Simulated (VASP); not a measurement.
# SiO2 (P1) in VASP: notebook

Runs on SiO2. Level: PBE. Tasks: single point.

All numbers are computed with VASP 6.6.1; they aren't measurements. Logs are shortened: lines on timing, memory, paths and dates and some standing lists are left out, and cuts for length are marked.

## Step 1: The cell of the first run

The typed cell holds 9 atoms: a = 4.997 Å, b = 4.997 Å, c = 5.457 Å, α = 90.00°, β = 90.00°, γ = 120.00°.

## Step 2: Single point, PBE (all Si atoms moved +0.087 Å, as atom 1 along Cartesian [1 1 1])

The input, INCAR:

```
SYSTEM = SiO2
PREC = Accurate
ENCUT = 600
EDIFF = 1E-6
ISMEAR = 0
SIGMA = 0.05
LREAL = .FALSE.
LASPH = .TRUE.
NELM = 120
ALGO = Normal
ISIF = 2
LWAVE = .FALSE.
LCHARG = .FALSE.
GGA = PE
NBANDS = 34
GGA_COMPAT = .FALSE.
```

The input, KPOINTS:

```
regular mesh
0
G
  6 6 4
  0 0 0
```

The input, POSCAR:

```
SiO2
1.0
    4.9971019290      0.0000000000      0.0000000000
   -2.4985509645      4.3276172158      0.0000000000
    0.0000000000      0.0000000000      5.4574000000
Si O
3 6
Direct
    0.5159462057      0.0116734328      0.0092568162
    0.5159462057      0.5116734328      0.3425901495
    0.0159462057      0.5116734328      0.6759234828
    0.4155000000      0.2077500000      0.1666666667
    0.2077500000      0.4155000000      0.5000000000
    0.7922500000      0.2077500000      0.8333333333
    0.5845000000      0.7922500000      0.1666666667
    0.7922500000      0.5845000000      0.5000000000
    0.2077500000      0.7922500000      0.8333333333
```

Potentials or basis: VASP PAW PBE potentials, release 64 (Si, O).

Run with:

```bash
cat potpaw_PBE.64/Si/POTCAR potpaw_PBE.64/O/POTCAR > POTCAR
mpirun -np 1 vasp_std > vasp.out
```

OUTCAR:

```text
SYSTEM = SiO2
   PREC = Accurate
   ENCUT = 600
   EDIFF = 1E-6
   ISMEAR = 0
   LREAL = .FALSE.
   LASPH = .TRUE.
   NELM = 120
   ISIF = 2
   GGA = PE

 ion  position               nearest neighbor table
   1  0.516  0.012  0.009-   7 1.56   6 1.56   4 1.56   9 1.68   2 3.09   2 3.09   3 3.09   3 3.09

   2  0.516  0.512  0.343-   8 1.51   7 1.59   5 1.61   4 1.65   1 3.09   1 3.09   3 3.09   3 3.09

   3  0.016  0.512  0.676-   9 1.51   5 1.59   6 1.61   8 1.65   2 3.09   2 3.09   1 3.09   1 3.09

   4  0.416  0.208  0.167-   1 1.56   2 1.65
   5  0.208  0.416  0.500-   3 1.59   2 1.61
   6  0.792  0.208  0.833-   1 1.56   3 1.61
   7  0.584  0.792  0.167-   1 1.56   2 1.59
   8  0.792  0.584  0.500-   2 1.51   3 1.65
   9  0.208  0.792  0.833-   3 1.51   1 1.68

  LATTYP: Found a hexagonal cell.
 ALAT       =     4.9971019290
 C/A-ratio  =     1.0921130042

  Lattice vectors:

 A1 = (   4.9971019290,   0.0000000000,   0.0000000000)
 A2 = (  -2.4985509645,   4.3276172158,   0.0000000000)
 A3 = (   0.0000000000,   0.0000000000,   5.4574000000)

Analysis of symmetry for initial positions (statically):
=====================================================================
 Subroutine PRICEL returns:
 Original cell was already a primitive cell.

 Routine SETGRP: Setting up the symmetry group for a
 hexagonal supercell.

 Subroutine GETGRP returns: Found  1 space group operations
 (whereof  1 operations were pure point group operations)
 out of a pool of 24 trial point group operations.

The static configuration has the point symmetry C_1 .

Analysis of symmetry for dynamics (positions and initial velocities):
=====================================================================
 Subroutine PRICEL returns:
 Original cell was already a primitive cell.

 Routine SETGRP: Setting up the symmetry group for a
 hexagonal supercell.

 Subroutine GETGRP returns: Found  1 space group operations
 (whereof  1 operations were pure point group operations)
 out of a pool of 24 trial point group operations.

The dynamic configuration has the point symmetry C_1 .

 Subroutine INISYM returns: Found  1 space group operations
 (whereof  1 operations are pure point group operations),
 and found     1 'primitive' translations

----------------------------------------------------------------------------------------

                                     Primitive cell

  volume of cell :     118.0192

  direct lattice vectors                    reciprocal lattice vectors
     4.997101929  0.000000000  0.000000000     0.200115990  0.115537021  0.000000000
    -2.498550965  4.327617216  0.000000000     0.000000000  0.231074041  0.000000000
     0.000000000  0.000000000  5.457400000     0.000000000  0.000000000  0.183237439

  length of vectors
     4.997101929  4.997101929  5.457400000     0.231074041  0.231074041  0.183237439

  position of ions in fractional coordinates (direct lattice)
     0.515946206  0.011673433  0.009256816
     0.515946206  0.511673433  0.342590149
     0.015946206  0.511673433  0.675923483
     0.415500000  0.207750000  0.166666667
     0.207750000  0.415500000  0.500000000
     0.792250000  0.207750000  0.833333333
     0.584500000  0.792250000  0.166666667
     0.792250000  0.584500000  0.500000000
     0.207750000  0.792250000  0.833333333

  ion indices of the primitive-cell ions
   primitive index   ion index
                 1           1
                 2           2
                 3           3
                 4           4
                 5           5
                 6           6
                 7           7
                 8           8
                 9           9

----------------------------------------------------------------------------------------

 KPOINTS: regular mesh

Automatic generation of k-mesh.
 Grid dimensions read from file:
 generate k-points for:    6    6    4

 Generating k-lattice:

  Cartesian coordinates                     Fractional coordinates (reciprocal lattice)
     0.033352665  0.019256170  0.000000000     0.166666667  0.000000000  0.000000000
     0.000000000  0.038512340  0.000000000     0.000000000  0.166666667  0.000000000
     0.000000000  0.000000000  0.045809360     0.000000000  0.000000000  0.250000000

  Length of vectors
     0.038512340  0.038512340  0.045809360

  Shift w.r.t. Gamma in fractional coordinates (k-lattice)
     0.000000000  0.000000000  0.000000000

 Subroutine IBZKPT returns following result:
 ===========================================

 Found     76 irreducible k-points:

 Following reciprocal coordinates:
            Coordinates               Weight
  0.000000  0.000000  0.000000      1.000000
  0.166667  0.000000  0.000000      2.000000
  0.000000  0.166667  0.000000      2.000000
 -0.166667  0.166667  0.000000      2.000000
  0.333333  0.000000  0.000000      2.000000
  0.000000  0.333333  0.000000      2.000000
[... 16 lines left out ...]
  0.000000  0.166667  0.250000      2.000000
 -0.166667  0.166667  0.250000      2.000000
 [... further k-points ...]
   k-points           NKPTS =     76   k-points in BZ     NKDIM =     76   number of bands    NBANDS=     34
   number of dos      NEDOS =    301   number of ions     NIONS =      9
   total plane-waves  NPLWV =  76800
   dimension x,y,z NGX =    40 NGY =   40 NGZ =   48
   dimension x,y,z NGXF=    80 NGYF=   80 NGZF=   96
   ions per type =               3   6
   NGX,Y,Z   is equivalent  to a cutoff of  13.31, 13.31, 14.62 a.u.
   NGXF,Y,Z  is equivalent  to a cutoff of  26.61, 26.61, 29.24 a.u.
 SYSTEM =  SiO2
   PREC   = accura    normal or accurate (medium, high low for compatibility)
   ISTART =      0    job   : 0-new  1-cont  2-samecut
   ICHARG =      2    charge: 1-file 2-atom 10-const
   ISPIN  =      1    spin polarized calculation?
   LNONCOLLINEAR =      F non collinear calculations
   LSORBIT =      F    spin-orbit coupling
   LASPH  =      T    aspherical Exc in radial PAW
   ENCUT  =  600.0 eV  44.10 Ry    6.64 a.u.   9.98  9.98 10.90*2*pi/ulx,y,z
   NELM   =    120;   NELMIN=  2; NELMDL= -5     # of ELM steps
   EDIFF  = 0.1E-05   stopping-criterion for ELM
   LREAL  =      F    real-space projection
[... 7 lines left out ...]
   TEBEG  =    0.0;   TEEND  =   0.0 temperature during run
   PSTRESS=    0.0 pullay stress
   NELECT =      48.0000    total number of electrons
   NUPDOWN=      -1.0000    fix difference up-down
   EMIN   =  10.00;   EMAX   =-10.00  energy-range for DOS
   EFERMI =   0.00;   METHOD = LEGACY
   ISMEAR =     0;   SIGMA  =   0.05  broadening in eV -4-tet -1-fermi 0-gaus
   EFERMI_NEDOS =   21; number of points for ismear=-14 and -15
   IALGO  =     38    algorithm
   IMIX   =      4    mixing-type and parameters
     AMIX     =   0.40;   BMIX     =  1.00
     AMIX_MAG =   1.60;   BMIX_MAG =  1.00
  volume/ion in A,a.u.               =      13.11        88.49
  Fermi-wavevector in a.u.,A,eV,Ry     =   1.212935  2.292115 20.017055  1.471212
  Thomas-Fermi vector in A             =   2.348403
   LORBIT       =      0    0 simple, 1 ext, 2 COOP (PROOUT), +10 PAW based schemes
   GGA     = PE    functional components
   LHFCALC =     F    Hartree Fock is set to
   AEXX    =    0.0000 exact exchange contribution
   IVDW    =     0    specifies the selected vdW correction
   LEPSILON=     F    determine dielectric tensor
   LRPA    =     F    only Hartree local field effects (RPA)
 non-spin polarized calculation
 Gauss-broadening in eV      SIGMA  =   0.05
  energy-cutoff  :      600.00
  volume of cell :      118.02
 maximum number of plane-waves:      3960
   NGX = 19   NGY = 19   NGZ = 21

 number of electron      47.9999982 magnetization

 Free energy of the ion-electron system (eV)
  ---------------------------------------------------
  ext. energy  EPLUGINS =         0.00000000
  ---------------------------------------------------
  free energy    TOTEN  =       -70.36434551 eV

  energy without entropy =      -70.36434551  energy(sigma->0) =      -70.36434551

 E-fermi :   1.0939     XC(G=0):  -8.8838

 val. band max:        0.8151076012   @ k =   0.5000   0.0000   0.0000
 cond. band min:       6.7104659792   @ k =   0.0000   0.0000   0.0000
 fundamental gap:      5.8953583780
 Fermi energy:         1.0938542470

 k-point     1 :       0.0000    0.0000    0.0000
  band No.  band energies     occupation
      1     -18.8340      2.00000
      2     -17.3352      2.00000
      3     -17.3225      2.00000
      4     -16.6716      2.00000
      5     -16.5943      2.00000
      6     -16.5701      2.00000
[... 26 lines left out ...]
     33      14.3429      0.00000
     34      14.3523      0.00000

 k-point     2 :       0.1667    0.0000    0.0000
  band No.  band energies     occupation
      1     -18.7571      2.00000
      2     -17.4364      2.00000
      3     -17.3142      2.00000
      4     -16.7126      2.00000
      5     -16.6056      2.00000
      6     -16.5410      2.00000
[... 26 lines left out ...]
     33      14.1752      0.00000
     34      14.4091      0.00000

 k-point     3 :       0.0000    0.1667    0.0000
  band No.  band energies     occupation
      1     -18.7573      2.00000
      2     -17.4500      2.00000
      3     -17.2955      2.00000
      4     -16.7154      2.00000
      5     -16.6079      2.00000
      6     -16.5411      2.00000
[... 26 lines left out ...]
     33      14.1707      0.00000
     34      14.3647      0.00000

 k-point     4 :      -0.1667    0.1667    0.0000
  band No.  band energies     occupation
      1     -18.7570      2.00000
      2     -17.4758      2.00000
      3     -17.2609      2.00000
      4     -16.7007      2.00000
      5     -16.6495      2.00000
      6     -16.5234      2.00000
[... 26 lines left out ...]
     33      14.1863      0.00000
     34      14.3916      0.00000

 k-point     5 :       0.3333    0.0000    0.0000
  band No.  band energies     occupation
      1     -18.5508      2.00000
      2     -17.6940      2.00000
      3     -17.3053      2.00000
      4     -16.7589      2.00000
      5     -16.6171      2.00000
      6     -16.5168      2.00000
[... 621 lines left out ...]
 k-point    22 :       0.1667    0.0000    0.2500
  band No.  band energies     occupation
      1     -18.6422      2.00000
      2     -17.9018      2.00000
      3     -16.9182      2.00000
      4     -16.7414      2.00000
      5     -16.6080      2.00000
      6     -16.5345      2.00000
[... 26 lines left out ...]
     33      13.4855      0.00000
     34      13.7581      0.00000

 k-point    23 :       0.0000    0.1667    0.2500
  band No.  band energies     occupation
      1     -18.6571      2.00000
      2     -17.8450      2.00000
      3     -17.0357      2.00000
      4     -16.7080      2.00000
      5     -16.6132      2.00000
      6     -16.4869      2.00000
[... 26 lines left out ...]
     33      13.4248      0.00000
     34      13.6494      0.00000

 k-point    24 :      -0.1667    0.1667    0.2500
  band No.  band energies     occupation
      1     -18.6623      2.00000
      2     -17.8213      2.00000
      3     -17.0814      2.00000
      4     -16.6711      2.00000
      5     -16.6353      2.00000
      6     -16.4743      2.00000
[... 26 lines left out ...]
     33      13.4187      0.00000
     34      13.5957      0.00000

 [... further k-points ...]

------------------------ aborting loop because EDIFF is reached ----------------------------------------

  FORCE on cell =-STRESS in cart. coord.  units (eV):
  Direction    XX          YY          ZZ          XY          YZ          ZX
  --------------------------------------------------------------------------------------
  -------------------------------------------------------------------------------------
  Total       10.4557079     10.4580387     10.6453778      0.1382575      0.8111414      0.8399880
  in kB      141.9420885    141.9737298    144.5169636      1.8769225     11.0116991     11.4033078
  external PRESSURE =     142.8109273 kB  Pullay stress =       0.0000000 kB

 VOLUME and BASIS-vectors are now :
 -----------------------------------------------------------------------------
  energy-cutoff  :      600.00
  volume of cell :      118.02
      direct lattice vectors                 reciprocal lattice vectors
     4.997101929  0.000000000  0.000000000     0.200115990  0.115537021  0.000000000
    -2.498550965  4.327617216  0.000000000     0.000000000  0.231074041  0.000000000
     0.000000000  0.000000000  5.457400000     0.000000000  0.000000000  0.183237439

 POSITION                                       TOTAL-FORCE (eV/Angst)
 -----------------------------------------------------------------------------------
      2.54907      0.05052      0.05052        -1.843567     -1.365404     -1.516161
      1.29979      2.21433      1.86965        -2.895754     -2.213643     -2.299958
     -1.19876      2.21433      3.68878        -1.561931     -2.722255     -2.296461
      1.55722      0.89906      0.90957        -1.022343      1.389451      1.309586
     -0.00000      1.79812      2.72870         0.471001     -0.193855     -0.232424
      3.43988      0.89906      4.54783         1.101516      0.739495     -0.816783
      0.94133      3.42855      0.90957         1.042690     -0.225401      0.532885
      2.49855      2.52949      2.72870         3.472069      0.943538      2.541835
     -0.94133      3.42855      4.54783         1.236320      3.648073      2.777481
 -----------------------------------------------------------------------------------
    total drift:                                0.000010     -0.000092     -0.000029

  FREE ENERGIE OF THE ION-ELECTRON SYSTEM (eV)
  ---------------------------------------------------
  free  energy   TOTEN  =       -70.3643455122 eV

  energy  without entropy=      -70.3643455122  energy(sigma->0) =      -70.36434551
```

Run time: 6.6 min. Hardware: 1 thread of Oxide Virtual Turin-like, shared host; peak memory 0.39 GiB.

What came out:

```
Free energy            : -70.3643 eV
Pressure               : 14.3 GPa
Largest force          : 4.749 eV/Å
Band gap on the k mesh : 5.90 eV (least direct gap 6.10 eV)
```

Forces in eV/Å, atoms in the order of the input:
```
Si  -1.844 -1.365 -1.516
Si  -2.896 -2.214 -2.300
Si  -1.562 -2.722 -2.296
O   -1.022  1.389  1.310
O    0.471 -0.194 -0.232
O    1.102  0.739 -0.817
O    1.043 -0.225  0.533
O    3.472  0.944  2.542
O    1.236  3.648  2.777
```

Caveat: the cell differs from its parent crystal (all Si atoms moved +0.087 Å, as atom 1 along Cartesian [1 1 1]); the cell stands under pressure; forces of over 1 eV/Å act on the atoms, so gaps and moduli don't describe the material at rest. A k mesh can miss the band edges.

## Step 3: Single point, PBE

The input, INCAR:

```
ALGO = Normal
EDIFF = 1E-6
ENCUT = 600
GGA = PE
GGA_COMPAT = F
ISIF = 2
ISMEAR = 0
LASPH = T
LCHARG = F
LREAL = F
LWAVE = F
NBANDS = 34
NELM = 120
PREC = Accurate
SIGMA = 0.05
```

The input, KPOINTS:

```
k-points
0
Gamma
  6 6 4
```

Edit POSCAR of step 2 so:

```diff
@@ -8,5 +8,5 @@
 Direct
-    0.5159462057      0.0116734328      0.0092568162
-    0.5159462057      0.5116734328      0.3425901495
-    0.0159462057      0.5116734328      0.6759234828
+    0.4817757649     -0.0133410660     -0.0105792185
+    0.4817757649      0.4866589340      0.3227541149
+   -0.0182242351      0.4866589340      0.6560874482
     0.4155000000      0.2077500000      0.1666666667
```

Potentials or basis: VASP PAW PBE potentials, release 64 (Si, O).

Run with:

```bash
cat potpaw_PBE.64/Si/POTCAR potpaw_PBE.64/O/POTCAR > POTCAR
mpirun -np 1 vasp_std > vasp.out
```

Wall time 8 min (1 thread of Oxide Virtual Turin-like, shared host); peak memory 0.4 GiB.

It converged, with:

```yaml
Free_energy: -70.2191 eV
Pressure: 14.7 GPa
Largest_force: 5.918 eV/Å
Band_gap_on_the_k_mesh: 5.89 eV (least direct gap 6.10 eV)
```

Forces on the atoms (eV/Å):
```
Si   3.395  2.845  3.035
Si   1.605  2.992  2.010
Si   2.248  1.410  2.006
O    0.484 -2.703 -1.880
O   -0.623 -0.731  0.429
O   -0.305 -1.295  0.825
O   -0.273  0.532 -0.555
O   -3.276  0.491 -2.422
O   -3.254 -3.543 -3.447
```

Stress tensor (GPa, compression positive):
```
14.65  0.25  1.44
 0.25 14.65  1.49
 1.44  1.49 14.90
```

Levels at points of the mesh, in eV from the valence-band top:
| k point | band 20 | band 21 | band 22 | band 23 | band 24 | band 25 | band 26 | band 27 | band 28 | band 29 |
| --- | --- | --- | --- | --- | --- | --- | --- | --- | --- | --- |
| (0.00, 0.00, 0.00) | -1.06 | -1.03 | -0.51 | -0.49 | -0.21 | 5.89 | 9.14 | 9.18 | 9.46 | 9.48 |
| (0.50, 0.00, 0.00) | -1.36 | -1.12 | -1.04 | -0.37 | 0.00 | 7.95 | 8.81 | 9.77 | 9.85 | 10.07 |
| (0.00, 0.50, 0.00) | -1.30 | -1.18 | -1.00 | -0.38 | -0.01 | 7.95 | 8.82 | 9.70 | 9.88 | 10.09 |
| (0.50, 0.50, 0.00) | -1.28 | -1.18 | -1.00 | -0.38 | -0.03 | 7.94 | 8.81 | 9.70 | 9.88 | 10.05 |
| (0.00, 0.00, 0.50) | -1.86 | -1.23 | -0.31 | -0.03 | 0.00 | 7.72 | 7.74 | 8.62 | 10.07 | 10.12 |
| (0.50, 0.00, 0.50) | -1.35 | -0.97 | -0.82 | -0.67 | -0.35 | 9.00 | 9.35 | 9.50 | 9.68 | 10.03 |
| (0.00, 0.50, 0.50) | -1.37 | -0.98 | -0.75 | -0.71 | -0.37 | 9.01 | 9.39 | 9.42 | 9.68 | 10.04 |
| (0.50, 0.50, 0.50) | -1.31 | -0.98 | -0.78 | -0.68 | -0.40 | 9.03 | 9.28 | 9.45 | 9.75 | 10.02 |

Caveat: the cell stands under pressure; forces of over 1 eV/Å act on the atoms, so gaps and moduli don't describe the material at rest.
